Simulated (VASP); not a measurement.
# MnO2 (P-3m1) in VASP: single point with LDA

Aim: the single point of MnO2 with LDA.

All numbers are computed with VASP 6.6.1; they aren't measurements. Logs are shortened: lines on timing, memory, paths and dates and some standing lists are left out, and cuts for length are marked.

**1. The cell of the first run**

It takes space group P-3m1 (No. 164, trigonal). Conventional cell: a = 2.857 Å, b = 2.857 Å, c = 4.601 Å, α = 90.00°, β = 90.00°, γ = 120.00°. Mn (site symmetry -3m) has 6 O at 1.90 Å within 2.5 Å. Within 2.6 Å of O (site symmetry 3m) lie 3 Mn at 1.90 Å and 3 O at 2.51 Å.

**2. Single point, LDA**

POSCAR reads:

```
MnO2
1.0
    2.8565781804      0.0000000000      0.0000000000
   -1.4282890902      2.4738692722      0.0000000000
    0.0000000000      0.0000000000      4.6013740589
Mn O
1 2
Direct
    0.0000000000      0.0000000000      0.5000000000
    0.6666666667      0.3333333333      0.2937074300
    0.3333333333      0.6666666667      0.7062925700
```

INCAR.step1 reads:

```
ALGO = Normal
EDIFF = 1E-6
ENCUT = 520
ISIF = 2
ISMEAR = -1
LASPH = T
LCHARG = T
LMAXMIX = 4
LREAL = F
LWAVE = F
NBANDS = 20
NELM = 80
PREC = Accurate
SIGMA = 0.03
```

KPOINTS.step1 reads:

```
k-points
0
Gamma
  11 11 6
```

INCAR.step2 reads:

```
ALGO = Normal
EDIFF = 1E-6
ENCUT = 520
ICHARG = 11
ISIF = 2
ISMEAR = -5
LASPH = T
LCHARG = F
LMAXMIX = 4
LORBIT = 10
LREAL = F
LWAVE = F
NBANDS = 20
NEDOS = 1001
NELM = 80
PREC = Accurate
SIGMA = 0.03
```

KPOINTS.step2 reads:

```
k-points
0
Gamma
  17 17 9
```

Potentials or basis: VASP PAW LDA potentials, release 64 (Mn_pv, O).

Run with:

```
cat potpaw_LDA.64/Mn_pv/POTCAR potpaw_LDA.64/O/POTCAR > POTCAR
cp INCAR.step1 INCAR
cp KPOINTS.step1 KPOINTS
mpirun -np 1 vasp_std > vasp.out
cp INCAR.step2 INCAR
cp KPOINTS.step2 KPOINTS
mpirun -np 1 vasp_std > vasp.out
```

OUTCAR:

```text
EDIFF = 1E-6
   ENCUT = 520
   ICHARG = 11
   ISIF = 2
   ISMEAR = -5
   LASPH = T
   LORBIT = 10
   LREAL = F
   NELM = 80
   PREC = Accurate

 ion  position               nearest neighbor table
   1  0.000  0.000  0.500-   2 1.90   3 1.90   2 1.90   3 1.90   2 1.90   3 1.90
   2  0.667  0.333  0.294-   1 1.90   1 1.90   1 1.90
   3  0.333  0.667  0.706-   1 1.90   1 1.90   1 1.90

  LATTYP: Found a hexagonal cell.
 ALAT       =     2.8565781804
 C/A-ratio  =     1.6107992739

  Lattice vectors:

 A1 = (   2.8565781804,   0.0000000000,   0.0000000000)
 A2 = (  -1.4282890902,   2.4738692722,   0.0000000000)
 A3 = (   0.0000000000,   0.0000000000,   4.6013740589)

Analysis of symmetry for initial positions (statically):
=====================================================================
 Subroutine PRICEL returns:
 Original cell was already a primitive cell.

 Routine SETGRP: Setting up the symmetry group for a
 hexagonal supercell.

 Subroutine GETGRP returns: Found 12 space group operations
 (whereof 12 operations were pure point group operations)
 out of a pool of 24 trial point group operations.

The static configuration has the point symmetry D_3d.

Analysis of symmetry for dynamics (positions and initial velocities):
=====================================================================
 Subroutine PRICEL returns:
 Original cell was already a primitive cell.

 Routine SETGRP: Setting up the symmetry group for a
 hexagonal supercell.

 Subroutine GETGRP returns: Found 12 space group operations
 (whereof 12 operations were pure point group operations)
 out of a pool of 24 trial point group operations.

The dynamic configuration has the point symmetry D_3d.

 Subroutine INISYM returns: Found 12 space group operations
 (whereof 12 operations are pure point group operations),
 and found     1 'primitive' translations

----------------------------------------------------------------------------------------

                                     Primitive cell

  volume of cell :      32.5170

  direct lattice vectors                    reciprocal lattice vectors
     2.856578180  0.000000000  0.000000000     0.350069187  0.202112539  0.000000000
    -1.428289090  2.473869272  0.000000000     0.000000000  0.404225078  0.000000000
     0.000000000  0.000000000  4.601374059     0.000000000  0.000000000  0.217326387

  length of vectors
     2.856578180  2.856578180  4.601374059     0.404225078  0.404225078  0.217326387

  position of ions in fractional coordinates (direct lattice)
     0.000000000  0.000000000  0.500000000
     0.666666667  0.333333333  0.293707430
     0.333333333  0.666666667  0.706292570

  ion indices of the primitive-cell ions
   primitive index   ion index
                 1           1
                 2           2
                 3           3

----------------------------------------------------------------------------------------

 KPOINTS: k-points

Automatic generation of k-mesh.
 Grid dimensions read from file:
 generate k-points for:   17   17    9

 Generating k-lattice:

  Cartesian coordinates                     Fractional coordinates (reciprocal lattice)
     0.020592305  0.011888973  0.000000000     0.058823529  0.000000000  0.000000000
     0.000000000  0.023777946  0.000000000     0.000000000  0.058823529  0.000000000
     0.000000000  0.000000000  0.024147376     0.000000000  0.000000000  0.111111111

  Length of vectors
     0.023777946  0.023777946  0.024147376

  Shift w.r.t. Gamma in fractional coordinates (k-lattice)
     0.000000000  0.000000000  0.000000000

 TETIRR: Found   3823 inequivalent tetrahedra from    15606

 Subroutine IBZKPT returns following result:
 ===========================================

 Found    261 irreducible k-points:

 Following reciprocal coordinates:
            Coordinates               Weight
  0.000000  0.000000  0.000000      1.000000
  0.058824  0.000000  0.000000      6.000000
  0.117647  0.000000  0.000000      6.000000
  0.176471  0.000000  0.000000      6.000000
  0.235294  0.000000  0.000000      6.000000
  0.294118  0.000000  0.000000      6.000000
[... 16 lines left out ...]
  0.411765  0.117647  0.000000     12.000000
  0.176471  0.176471  0.000000      6.000000
 [... further k-points ...]
   k-points           NKPTS =    261   k-points in BZ     NKDIM =    261   number of bands    NBANDS=     20
   number of dos      NEDOS =   1001   number of ions     NIONS =      3
   total plane-waves  NPLWV =  20736
   dimension x,y,z NGX =    24 NGY =   24 NGZ =   36
   dimension x,y,z NGXF=    48 NGYF=   48 NGZF=   72
   ions per type =               1   2
   NGX,Y,Z   is equivalent  to a cutoff of  13.97, 13.97, 13.01 a.u.
   NGXF,Y,Z  is equivalent  to a cutoff of  27.93, 27.93, 26.01 a.u.
 SYSTEM =  unknown system
   PREC   = accura    normal or accurate (medium, high low for compatibility)
   ISTART =      0    job   : 0-new  1-cont  2-samecut
   ICHARG =     11    charge: 1-file 2-atom 10-const
   ISPIN  =      1    spin polarized calculation?
   LNONCOLLINEAR =      F non collinear calculations
   LSORBIT =      F    spin-orbit coupling
   LASPH  =      T    aspherical Exc in radial PAW
   ENCUT  =  520.0 eV  38.22 Ry    6.18 a.u.   5.31  5.31  8.56*2*pi/ulx,y,z
   NELM   =     80;   NELMIN=  2; NELMDL=  0     # of ELM steps
   EDIFF  = 0.1E-05   stopping-criterion for ELM
   LREAL  =      F    real-space projection
   EDIFFG = 0.1E-04   stopping-criterion for IOM
   NSW    =      0    number of steps for IOM
   IBRION =     -1    ionic relax: 0-MD 1-quasi-New 2-CG
   NFREE  =      0    steps in history (QN), initial steepest desc. (CG)
   ISIF   =      2    stress and relaxation
   ISYM   =      2    0-nonsym 1-usesym 2-fastsym
   POTIM  = 0.5000    time-step for ionic-motion
   TEBEG  =    0.0;   TEEND  =   0.0 temperature during run
   PSTRESS=    0.0 pullay stress
   NELECT =      25.0000    total number of electrons
   NUPDOWN=      -1.0000    fix difference up-down
   EMIN   =  10.00;   EMAX   =-10.00  energy-range for DOS
   EFERMI =   0.00;   METHOD = LEGACY
   ISMEAR =    -5;   SIGMA  =   0.03  broadening in eV -4-tet -1-fermi 0-gaus
   EFERMI_NEDOS =   21; number of points for ismear=-14 and -15
   IALGO  =     38    algorithm
   IMIX   =      4    mixing-type and parameters
     AMIX     =   0.40;   BMIX     =  1.00
     AMIX_MAG =   1.60;   BMIX_MAG =  1.00
  volume/ion in A,a.u.               =      10.84        73.15
  Fermi-wavevector in a.u.,A,eV,Ry     =   1.499747  2.834111 30.602787  2.249241
  Thomas-Fermi vector in A             =   2.611337
   LORBIT       =     10    0 simple, 1 ext, 2 COOP (PROOUT), +10 PAW based schemes
   GGA     = CA    functional components
   LHFCALC =     F    Hartree Fock is set to
   AEXX    =    0.0000 exact exchange contribution
   IVDW    =     0    specifies the selected vdW correction
   LEPSILON=     F    determine dielectric tensor
   LRPA    =     F    only Hartree local field effects (RPA)
 non-spin polarized calculation
 Fermi weights with tetrahedron method with Bloechl corrections
  energy-cutoff  :      520.00
  volume of cell :       32.52
 maximum number of plane-waves:       890
 NGX is ok and might be reduce to    24

 number of electron      24.9999997 magnetization

 Free energy of the ion-electron system (eV)
  ---------------------------------------------------
  ext. energy  EPLUGINS =         0.00000000
  ---------------------------------------------------
  free energy    TOTEN  =       -25.33031224 eV

  energy without entropy =      -25.33031224  energy(sigma->0) =      -25.33031224

 E-fermi :   3.1834     XC(G=0): -11.4593

 val. band max:        3.1896997695   @ k =   0.4118   0.1765   0.0000
 cond. band min:       3.1845222475   @ k =  -0.0588   0.2353   0.2222
 fundamental gap:     -0.0051775220
 Fermi energy:         3.1833963793

 k-point     1 :       0.0000    0.0000    0.0000
  band No.  band energies     occupation
      1     -45.2278      2.00000
      2     -45.2278      2.00000
      3     -45.0436      2.00000
      4     -16.4968      2.00000
      5     -14.1513      2.00000
      6      -3.0454      2.00000
[... 12 lines left out ...]
     19      17.5571      0.00000
     20      22.7171      0.00000

 k-point     2 :       0.0588    0.0000    0.0000
  band No.  band energies     occupation
      1     -45.2342      2.00000
      2     -45.2293      2.00000
      3     -45.0426      2.00000
      4     -16.4508      2.00000
      5     -14.1649      2.00000
      6      -2.9900      2.00000
[... 12 lines left out ...]
     19      17.5742      0.00000
     20      22.2314      0.00000

 k-point     3 :       0.1176    0.0000    0.0000
  band No.  band energies     occupation
      1     -45.2523      2.00000
      2     -45.2333      2.00000
      3     -45.0395      2.00000
      4     -16.3168      2.00000
      5     -14.2030      2.00000
      6      -2.8303      2.00000
[... 12 lines left out ...]
     19      17.6245      0.00000
     20      21.1974      0.00000

 k-point     4 :       0.1765    0.0000    0.0000
  band No.  band energies     occupation
      1     -45.2795      2.00000
      2     -45.2394      2.00000
      3     -45.0348      2.00000
      4     -16.1069      2.00000
      5     -14.2616      2.00000
      6      -2.6934      2.00000
[... 429 lines left out ...]
 k-point    23 :       0.4118    0.1176    0.0000
  band No.  band energies     occupation
      1     -45.4030      2.00000
      2     -45.2842      2.00000
      3     -45.0108      2.00000
      4     -14.8149      2.00000
      5     -14.6425      2.00000
      6      -3.4286      2.00000
[... 12 lines left out ...]
     19      17.5288      0.00000
     20      18.8516      0.00000

 k-point    24 :       0.1765    0.1765    0.0000
  band No.  band energies     occupation
      1     -45.3426      2.00000
      2     -45.2671      2.00000
      3     -45.0219      2.00000
      4     -15.4865      2.00000
      5     -14.4277      2.00000
      6      -2.6086      2.00000
[... 12 lines left out ...]
     19      17.6925      0.00000
     20      18.6194      0.00000

 [... further k-points ...]

------------------------ aborting loop because EDIFF is reached ----------------------------------------

  FORCE on cell =-STRESS in cart. coord.  units (eV):
  Direction    XX          YY          ZZ          XY          YZ          ZX
  --------------------------------------------------------------------------------------
  -------------------------------------------------------------------------------------
  Total       -4.3153897     -4.3153897     -1.7946946      0.0000000      0.0000000      0.0000000
  in kB     -212.6278769   -212.6278769    -88.4281902      0.0000000      0.0000000      0.0000000
  external PRESSURE =    -171.2279813 kB  Pullay stress =       0.0000000 kB

 VOLUME and BASIS-vectors are now :
 -----------------------------------------------------------------------------
  energy-cutoff  :      520.00
  volume of cell :       32.52
      direct lattice vectors                 reciprocal lattice vectors
     2.856578180  0.000000000  0.000000000     0.350069187  0.202112539  0.000000000
    -1.428289090  2.473869272  0.000000000     0.000000000  0.404225078  0.000000000
     0.000000000  0.000000000  4.601374059     0.000000000  0.000000000  0.217326387

 POSITION                                       TOTAL-FORCE (eV/Angst)
 -----------------------------------------------------------------------------------
      0.00000      0.00000      2.30069         0.000000      0.000000      0.000000
      1.42829      0.82462      1.35146         0.000000      0.000000      0.849430
     -0.00000      1.64925      3.24992        -0.000000      0.000000     -0.849430
 -----------------------------------------------------------------------------------
    total drift:                               -0.000000      0.000000      0.000000

  FREE ENERGIE OF THE ION-ELECTRON SYSTEM (eV)
  ---------------------------------------------------
  free  energy   TOTEN  =       -25.3303122403 eV

  energy  without entropy=      -25.3303122403  energy(sigma->0) =      -25.33031224

 total charge

# of ion       s       p       d       tot
------------------------------------------
    1        0.349   6.437   5.059  11.845
    2        1.573   3.355   0.000   4.928
    3        1.573   3.355   0.000   4.928
--------------------------------------------------
tot          3.494  13.147   5.059  21.700
```

It took 3.5 min on 1 thread of Intel Xeon 8259CL, shared host; peak memory 0.27 GiB.

What came out:

- Valence electrons inside the program's atomic spheres: Mn 11.85; O 4.93

Caveat: an odd number of electrons without spin polarisation forces a metal; a magnetic or distorted state may lie lower; the run has no spin polarisation; semilocal functionals often make such compounds metallic where correlation or magnetic order opens a gap, which also shifts bond lengths; tetrahedron occupations give inexact forces and stress in metals. Spin polarisation is off, so any magnetic state and its effect on volume and gap are missing.
